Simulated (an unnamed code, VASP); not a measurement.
# Two plane-wave programs on HC4

File INCAR:

```
SYSTEM = HC4
  PREC = Accurate
  ENCUT = 520
  EDIFF = 1E-7
  ISMEAR = 0
  SIGMA = 0.1
  LREAL = .False.
  LASPH = .True.
  NELM = 100
  ALGO = Normal
  ISIF = 2
  LWAVE = .False.
  LCHARG = .False.
  LDIPOL = .True.
  IDIPOL = 3
  DIPOL = 0.5 0.5 0.234
  GGA = PE
  IVDW = 12
  NBANDS = 28
```

The input KPOINTS:

```
regular mesh
0
Gamma
  6 6 1
  0 0 0
```

The input POSCAR:

```
HC4
1.0
    4.9314011428      0.0000000001      0.0000000000
   -2.4657005715      4.2707186659      0.0000000000
    0.0000000000      0.0000000000     18.0000000000
C H
8 2
Direct
    0.1666666667      0.3333333333      0.2222222222
    0.1666666667      0.8333333333      0.2222222222
    0.6666666667      0.3333333333      0.2222222222
    0.6666666667      0.8333333333      0.2222222222
    0.3333333333      0.1666666667      0.2222222222
    0.3333333333      0.6666666667      0.2222222222
    0.8333333333      0.1666666667      0.2222222222
    0.8333333333      0.6666666667      0.2222222222
    0.1840954590      0.1840961602      0.2827777778
    0.3159045410      0.3159038398      0.2827777778
```

Input for the unnamed code:

```yaml
crystal:
  lattice:
    - [4.9314011428, 1.0e-10, 0.0]
    - [-2.4657005715, 4.2707186659, 0.0]
    - [0.0, 0.0, 18.0]
  atoms:
    - { symbol: C, position: [0.1666666667, 0.3333333333, 0.2222222222] }
    - { symbol: C, position: [0.1666666667, 0.8333333333, 0.2222222222] }
    - { symbol: C, position: [0.6666666667, 0.3333333333, 0.2222222222] }
    - { symbol: C, position: [0.6666666667, 0.8333333333, 0.2222222222] }
    - { symbol: C, position: [0.3333333333, 0.1666666667, 0.2222222222] }
    - { symbol: C, position: [0.3333333333, 0.6666666667, 0.2222222222] }
    - { symbol: C, position: [0.8333333333, 0.1666666667, 0.2222222222] }
    - { symbol: C, position: [0.8333333333, 0.6666666667, 0.2222222222] }
    - { symbol: H, position: [0.184095459, 0.1840961602, 0.2827777778] }
    - { symbol: H, position: [0.315904541, 0.3159038398, 0.2827777778] }
basis:
  ecutwfc: 420
kpoints:
  mp_grid: { grid: [6, 6, 1] }
hamiltonian:
  xc: pbe
  pseudopotentials: { kind: paw, paw: { folder: soft_1 } }
  dispersion: d3bj
scf:
  occupations: { method: gaussian, width: 0.1 }
output:
  forces: true
  eigenvalues: true
efield:
  axis: 3
  dipole_correction: true
  ramp_width: 0.04
```

Alike in both runs: task single point; functional PBE; dispersion D3(BJ); k mesh 6 × 6 × 1; occupations gaussian, width 0.1 eV; no spin polarisation.

```csv
,VASP,unnamed code
version,VASP 6.6.1,unnamed code
potentials or method,"VASP PAW PBE potentials, release 64 (C, H)","scalar-relativistic, plane waves, PAW"
plane-wave cutoff (eV),520,420
valence electrons in the cell,34,34
```

|  | VASP | unnamed code | unnamed code less VASP |
| --- | --- | --- | --- |
| gap on the k mesh at the Fermi level (eV) | none | none | - |
| rms of the force components (eV/Å) | 3.068 | 3.052 | -0.0154 |

Atom by atom the forces differ by 0.019 eV/Å (rms over components). A gap of «none» marks a metal or a gap that the smearing closes. The unnamed code's warnings: structure snapped to symmetry.

Run times:

|  | unnamed code | VASP |
| --- | --- | --- |
| wall time | 12 s | not given |
| run on | 1 thread | 1 core |
| processor | Arm Neoverse V2 | Intel Xeon 6975P-C (Granite Rapids) |
| launch command | `dft run input.yaml --threads 1 --pin off --max-ram 3072MiB --backend cpu --events-out ev --progress --plain --runs-dir out` | `mpirun -np 1 vasp_std > vasp.out` |

Each run was timed once on a shared host, so it is rough. A time includes anything else that the run computed. The unnamed code was a development build. These times show the scale of the cost.
